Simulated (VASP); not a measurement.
# ZrTa3Ge4 (R3) in VASP: single point with PBE

Aim: the single point of ZrTa3Ge4 with PBE.

All numbers are computed with VASP 6.6.1; they aren't measurements. Logs are shortened: lines on timing, memory, paths and dates and some standing lists are left out, and cuts for length are marked.

### Step 1. The cell of the first run

It takes space group R3 (No. 146, trigonal). Conventional cell: a = 7.314 Å, b = 7.314 Å, c = 9.136 Å, α = 90.00°, β = 90.00°, γ = 120.00°. Zr (site symmetry 3) has 7 Ge at 2.70 to 2.89 Å and 6 Ta at 3.19 to 3.25 Å within 3.6 Å. Ta (site symmetry 1) has 7 Ge at 2.63 to 2.90 Å and 4 Ta at 3.09 to 3.26 Å and 2 Zr at 3.19 to 3.25 Å within 3.5 Å. Within 3.6 Å of Ge (site symmetry 3) lie 1 Zr at 2.70 Å and 6 Ta at 2.75 to 2.90 Å and 6 Ge at 3.19 to 3.22 Å. Within 3.5 Å of Ge (site symmetry 1) lie 5 Ta at 2.63 to 2.87 Å and 2 Zr at 2.74 to 2.89 Å and 6 Ge at 3.19 to 3.25 Å.

The cell was generated, and may not be a known phase.

### Step 2. Single point, PBE

INCAR

```
ALGO = Normal
EDIFF = 1E-6
ENCUT = 500
GGA = PE
GGA_COMPAT = F
ISIF = 2
ISMEAR = 0
LASPH = T
LCHARG = F
LREAL = F
LWAVE = F
NBANDS = 60
NELM = 120
PREC = Accurate
SIGMA = 0.1
```

KPOINTS

```
k-points
0
Gamma
  3 3 3
```

POSCAR

```
ZrTa3Ge4
1.0
    3.6569056406      2.1113154560      3.0453722728
   -3.6569056406      2.1113154560      3.0453722728
    0.0000000000     -4.2226309120      3.0453722728
Zr Ta Ge
1 3 4
Direct
    0.6425988889      0.6425988889      0.6425988889
    0.8655459721      0.1362945462      0.3525990504
    0.1362945462      0.3525990504      0.8655459721
    0.3525990504      0.8655459721      0.1362945462
    0.3467223493      0.3467223493      0.3467223493
    0.1546403873      0.8483430118      0.6532557539
    0.8483430118      0.6532557539      0.1546403873
    0.6532557539      0.1546403873      0.8483430118
```

Potentials or basis: VASP PAW PBE potentials, release 64 (Zr_sv, Ta_pv, Ge_d).

Started as:

```bash
$ cat potpaw_PBE.64/Zr_sv/POTCAR potpaw_PBE.64/Ta_pv/POTCAR potpaw_PBE.64/Ge_d/POTCAR > POTCAR
$ mpirun -np 1 vasp_std > vasp.out
```

OUTCAR:

```text
EDIFF = 1E-6
   ENCUT = 500
   GGA = PE
   ISIF = 2
   ISMEAR = 0
   LASPH = T
   LREAL = F
   NELM = 120
   PREC = Accurate

 ion  position               nearest neighbor table
   1  0.643  0.643  0.643-   5 2.70   7 2.74   8 2.74   6 2.74   7 2.89   6 2.89   8 2.89   2 3.19
                             4 3.19   3 3.19   3 3.25   4 3.25   2 3.25
   2  0.866  0.136  0.353-   6 2.63   7 2.73   5 2.75   8 2.80   8 2.86   7 2.87   5 2.90   3 3.09
                             4 3.09   1 3.19   1 3.25   3 3.26   4 3.26
   3  0.136  0.353  0.866-   7 2.63   8 2.73   5 2.75   6 2.80   6 2.86   8 2.87   5 2.90   2 3.09
                             4 3.09   1 3.19   1 3.25   2 3.26   4 3.26
   4  0.353  0.866  0.136-   8 2.63   6 2.73   5 2.75   7 2.80   7 2.86   6 2.87   5 2.90   3 3.09
                             2 3.09   1 3.19   1 3.25   2 3.26   3 3.26
   5  0.347  0.347  0.347-   1 2.70   3 2.75   2 2.75   4 2.75   3 2.90   4 2.90   2 2.90
   6  0.155  0.848  0.653-   2 2.63   4 2.73   1 2.74   3 2.80   3 2.86   4 2.87   1 2.89
   7  0.848  0.653  0.155-   3 2.63   2 2.73   1 2.74   4 2.80   4 2.86   2 2.87   1 2.89
   8  0.653  0.155  0.848-   4 2.63   3 2.73   1 2.74   2 2.80   2 2.86   3 2.87   1 2.89

  LATTYP: Found a trigonal (rhomboedric) cell.
 ALAT       =     5.2062370383
 COS(alpha) =     0.0132443328

  Lattice vectors:

 A1 = (   3.6569056406,   2.1113154560,   3.0453722728)
 A2 = (  -3.6569056406,   2.1113154560,   3.0453722728)
 A3 = (   0.0000000000,  -4.2226309120,   3.0453722728)

Analysis of symmetry for initial positions (statically):
=====================================================================
 Subroutine PRICEL returns:
 Original cell was already a primitive cell.

 Routine SETGRP: Setting up the symmetry group for a
 trigonal (rhombohedral) supercell.

 Subroutine GETGRP returns: Found  3 space group operations
 (whereof  3 operations were pure point group operations)
 out of a pool of 12 trial point group operations.

The static configuration has the point symmetry C_3 .

Analysis of symmetry for dynamics (positions and initial velocities):
=====================================================================
 Subroutine PRICEL returns:
 Original cell was already a primitive cell.

 Routine SETGRP: Setting up the symmetry group for a
 trigonal (rhombohedral) supercell.

 Subroutine GETGRP returns: Found  3 space group operations
 (whereof  3 operations were pure point group operations)
 out of a pool of 12 trial point group operations.

The dynamic configuration has the point symmetry C_3 .

 Subroutine INISYM returns: Found  3 space group operations
 (whereof  3 operations are pure point group operations),
 and found     1 'primitive' translations

----------------------------------------------------------------------------------------

                                     Primitive cell

  volume of cell :     141.0777

  direct lattice vectors                    reciprocal lattice vectors
     3.656905641  2.111315456  3.045372273     0.136727619  0.078939727  0.109455693
    -3.656905641  2.111315456  3.045372273    -0.136727619  0.078939727  0.109455693
     0.000000000 -4.222630912  3.045372273     0.000000000 -0.157879455  0.109455693

  length of vectors
     5.206237038  5.206237038  5.206237038     0.192110570  0.192110570  0.192110570

  position of ions in fractional coordinates (direct lattice)
     0.642598889  0.642598889  0.642598889
     0.865545972  0.136294546  0.352599050
     0.136294546  0.352599050  0.865545972
     0.352599050  0.865545972  0.136294546
     0.346722349  0.346722349  0.346722349
     0.154640387  0.848343012  0.653255754
     0.848343012  0.653255754  0.154640387
     0.653255754  0.154640387  0.848343012

  ion indices of the primitive-cell ions
   primitive index   ion index
                 1           1
                 2           2
                 3           3
                 4           4
                 5           5
                 6           6
                 7           7
                 8           8

----------------------------------------------------------------------------------------

 KPOINTS: k-points

Automatic generation of k-mesh.
 Grid dimensions read from file:
 generate k-points for:    3    3    3

 Generating k-lattice:

  Cartesian coordinates                     Fractional coordinates (reciprocal lattice)
     0.045575873  0.026313242  0.036485231     0.333333333  0.000000000 -0.000000000
    -0.045575873  0.026313242  0.036485231     0.000000000  0.333333333 -0.000000000
     0.000000000 -0.052626485  0.036485231    -0.000000000 -0.000000000  0.333333333

  Length of vectors
     0.064036857  0.064036857  0.064036857

  Shift w.r.t. Gamma in fractional coordinates (k-lattice)
     0.000000000  0.000000000  0.000000000

 Subroutine IBZKPT returns following result:
 ===========================================

 Found      6 irreducible k-points:

 Following reciprocal coordinates:
            Coordinates               Weight
  0.000000  0.000000  0.000000      1.000000
  0.333333  0.000000 -0.000000      6.000000
  0.333333  0.333333 -0.000000      6.000000
 -0.333333  0.333333  0.000000      6.000000
  0.333333  0.333333  0.333333      2.000000
 -0.333333  0.333333  0.333333      6.000000
   k-points           NKPTS =      6   k-points in BZ     NKDIM =      6   number of bands    NBANDS=     60
   number of dos      NEDOS =    301   number of ions     NIONS =      8
   total plane-waves  NPLWV =  64000
   dimension x,y,z NGX =    40 NGY =   40 NGZ =   40
   dimension x,y,z NGXF=    80 NGYF=   80 NGZF=   80
   ions per type =               1   3   4
   NGX,Y,Z   is equivalent  to a cutoff of  12.77, 12.77, 12.77 a.u.
   NGXF,Y,Z  is equivalent  to a cutoff of  25.55, 25.55, 25.55 a.u.
 SYSTEM =  unknown system
   PREC   = accura    normal or accurate (medium, high low for compatibility)
   ISTART =      0    job   : 0-new  1-cont  2-samecut
   ICHARG =      2    charge: 1-file 2-atom 10-const
   ISPIN  =      1    spin polarized calculation?
   LNONCOLLINEAR =      F non collinear calculations
   LSORBIT =      F    spin-orbit coupling
   LASPH  =      T    aspherical Exc in radial PAW
   ENCUT  =  500.0 eV  36.75 Ry    6.06 a.u.   9.49  9.49  9.49*2*pi/ulx,y,z
   NELM   =    120;   NELMIN=  2; NELMDL= -5     # of ELM steps
   EDIFF  = 0.1E-05   stopping-criterion for ELM
   LREAL  =      F    real-space projection
   EDIFFG = 0.1E-04   stopping-criterion for IOM
   NSW    =      0    number of steps for IOM
   IBRION =     -1    ionic relax: 0-MD 1-quasi-New 2-CG
   NFREE  =      0    steps in history (QN), initial steepest desc. (CG)
   ISIF   =      2    stress and relaxation
   ISYM   =      2    0-nonsym 1-usesym 2-fastsym
   POTIM  = 0.5000    time-step for ionic-motion
   TEBEG  =    0.0;   TEEND  =   0.0 temperature during run
   PSTRESS=    0.0 pullay stress
   NELECT =     101.0000    total number of electrons
   NUPDOWN=      -1.0000    fix difference up-down
   EMIN   =  10.00;   EMAX   =-10.00  energy-range for DOS
   EFERMI =   0.00;   METHOD = LEGACY
   ISMEAR =     0;   SIGMA  =   0.10  broadening in eV -4-tet -1-fermi 0-gaus
   EFERMI_NEDOS =   21; number of points for ismear=-14 and -15
   IALGO  =     38    algorithm
   IMIX   =      4    mixing-type and parameters
     AMIX     =   0.40;   BMIX     =  1.00
     AMIX_MAG =   1.60;   BMIX_MAG =  1.00
  volume/ion in A,a.u.               =      17.63       119.00
  Fermi-wavevector in a.u.,A,eV,Ry     =   1.464522  2.767545 29.182096  2.144824
  Thomas-Fermi vector in A             =   2.580488
   LORBIT       =      0    0 simple, 1 ext, 2 COOP (PROOUT), +10 PAW based schemes
   GGA     = PE    functional components
   LHFCALC =     F    Hartree Fock is set to
   AEXX    =    0.0000 exact exchange contribution
   IVDW    =     0    specifies the selected vdW correction
   LEPSILON=     F    determine dielectric tensor
   LRPA    =     F    only Hartree local field effects (RPA)
 non-spin polarized calculation
 Gauss-broadening in eV      SIGMA  =   0.10
  energy-cutoff  :      500.00
  volume of cell :      141.08
 maximum number of plane-waves:      3611
 NGX is ok and might be reduce to    40

 number of electron     100.9999996 magnetization

 Free energy of the ion-electron system (eV)
  ---------------------------------------------------
  ext. energy  EPLUGINS =         0.00000000
  ---------------------------------------------------
  free energy    TOTEN  =       -64.59091757 eV

  energy without entropy =      -64.54723239  energy(sigma->0) =      -64.56907498

 E-fermi :   7.1966     XC(G=0): -12.1558

 val. band max:        7.1613937030   @ k =   0.3333   0.0000  -0.0000
 cond. band min:       7.2234320289   @ k =  -0.3333   0.3333   0.3333
 fundamental gap:      0.0620383259
 Fermi energy:         7.1965609616

 k-point     1 :       0.0000    0.0000    0.0000
  band No.  band energies     occupation
      1     -40.9901      2.00000
      2     -27.2232      2.00000
      3     -27.2232      2.00000
      4     -27.1956      2.00000
      5     -27.0905      2.00000
      6     -27.0905      2.00000
[... 52 lines left out ...]
     59      11.2470      0.00000
     60      11.3016      0.00000

 k-point     2 :       0.3333    0.0000   -0.0000
  band No.  band energies     occupation
      1     -40.9900      2.00000
      2     -27.2450      2.00000
      3     -27.1994      2.00000
      4     -27.1882      2.00000
      5     -27.1292      2.00000
      6     -27.0798      2.00000
[... 52 lines left out ...]
     59      10.7981      0.00000
     60      10.8350      0.00000

 k-point     3 :       0.3333    0.3333   -0.0000
  band No.  band energies     occupation
      1     -40.9900      2.00000
      2     -27.2421      2.00000
      3     -27.2003      2.00000
      4     -27.1759      2.00000
      5     -27.1512      2.00000
      6     -27.0914      2.00000
[... 52 lines left out ...]
     59      10.5959      0.00000
     60      10.7775      0.00000

 k-point     4 :      -0.3333    0.3333    0.0000
  band No.  band energies     occupation
      1     -40.9900      2.00000
      2     -27.2219      2.00000
      3     -27.2075      2.00000
      4     -27.1936      2.00000
      5     -27.1464      2.00000
      6     -27.0966      2.00000
[... 52 lines left out ...]
     59      10.5484      0.00000
     60      10.8791      0.00000

 k-point     5 :       0.3333    0.3333    0.3333
  band No.  band energies     occupation
      1     -40.9900      2.00000
      2     -27.2189      2.00000
      3     -27.2128      2.00000
      4     -27.1718      2.00000
      5     -27.1667      2.00000
      6     -27.1179      2.00000
[... 52 lines left out ...]
     59      10.3328      0.00000
     60      10.9548      0.00000

 k-point     6 :      -0.3333    0.3333    0.3333
  band No.  band energies     occupation
      1     -40.9899      2.00000
      2     -27.2433      2.00000
      3     -27.1919      2.00000
      4     -27.1859      2.00000
      5     -27.1631      2.00000
      6     -27.0714      2.00000
[... 52 lines left out ...]
     59      10.4739      0.00000
     60      10.9283      0.00000

------------------------ aborting loop because EDIFF is reached ----------------------------------------

  FORCE on cell =-STRESS in cart. coord.  units (eV):
  Direction    XX          YY          ZZ          XY          YZ          ZX
  --------------------------------------------------------------------------------------
  -------------------------------------------------------------------------------------
  Total       -0.0115341     -0.0115341      0.2315317     -0.0000005      0.0000000      0.0000000
  in kB       -0.1309893     -0.1309893      2.6294356     -0.0000053      0.0000000      0.0000000
  external PRESSURE =       0.7891524 kB  Pullay stress =       0.0000000 kB

 VOLUME and BASIS-vectors are now :
 -----------------------------------------------------------------------------
  energy-cutoff  :      500.00
  volume of cell :      141.08
      direct lattice vectors                 reciprocal lattice vectors
     3.656905641  2.111315456  3.045372273     0.136727619  0.078939727  0.109455693
    -3.656905641  2.111315456  3.045372273    -0.136727619  0.078939727  0.109455693
     0.000000000 -4.222630912  3.045372273     0.000000000 -0.157879455  0.109455693

 POSITION                                       TOTAL-FORCE (eV/Angst)
 -----------------------------------------------------------------------------------
      0.00000      0.00000      5.87086        -0.000000     -0.000000     -0.045614
      2.66680      0.62631      4.12477         0.009820     -0.024675      0.006186
     -0.79101     -2.62267      4.12477        -0.026279      0.003833      0.006186
     -1.87580      1.99637      4.12477         0.016459      0.020842      0.006186
      0.00000      0.00000      3.16770        -0.000000     -0.000000      0.078574
     -2.53681     -0.64084      5.04386         0.016896      0.010407     -0.017173
      0.71342      2.51736      5.04386         0.000565     -0.019835     -0.017173
      1.82339     -1.87652      5.04386        -0.017460      0.009429     -0.017173
 -----------------------------------------------------------------------------------
    total drift:                               -0.000000     -0.000001     -0.000596

  FREE ENERGIE OF THE ION-ELECTRON SYSTEM (eV)
  ---------------------------------------------------
  free  energy   TOTEN  =       -64.5909175735 eV

  energy  without entropy=      -64.5472323869  energy(sigma->0) =      -64.56907498
```

It used 82 s of CPU time on 1 thread of Intel Xeon 8481C, with other jobs on the host.

Results:

* Free energy: -64.5909 eV
* Pressure: 0.1 GPa
* Largest force: 0.079 eV/Å
* Band gap on the k mesh: zero (an odd number of electrons rules out a gap without spin polarisation)

Forces in eV/Å, atoms in the order of the input:
```
Zr   0.000  0.000 -0.046
Ta   0.010 -0.025  0.006
Ta  -0.026  0.004  0.006
Ta   0.016  0.021  0.006
Ge   0.000  0.000  0.079
Ge   0.017  0.010 -0.017
Ge   0.001 -0.020 -0.017
Ge  -0.017  0.009 -0.017
```

Stress tensor (GPa, compression positive):
```
-0.01  0.00  0.00
 0.00 -0.01  0.00
 0.00  0.00  0.26
```

Caveat: the k points lie up to 0.40 Å⁻¹ apart, too coarse for converged energies and pressures of a metal; spin-orbit coupling is left out, which moves the levels of the heavy elements; an odd number of electrons without spin polarisation forces a metal; a magnetic or distorted state may lie lower.

The gap in the log of VASP goes by the Fermi energy; the results here count the filled bands.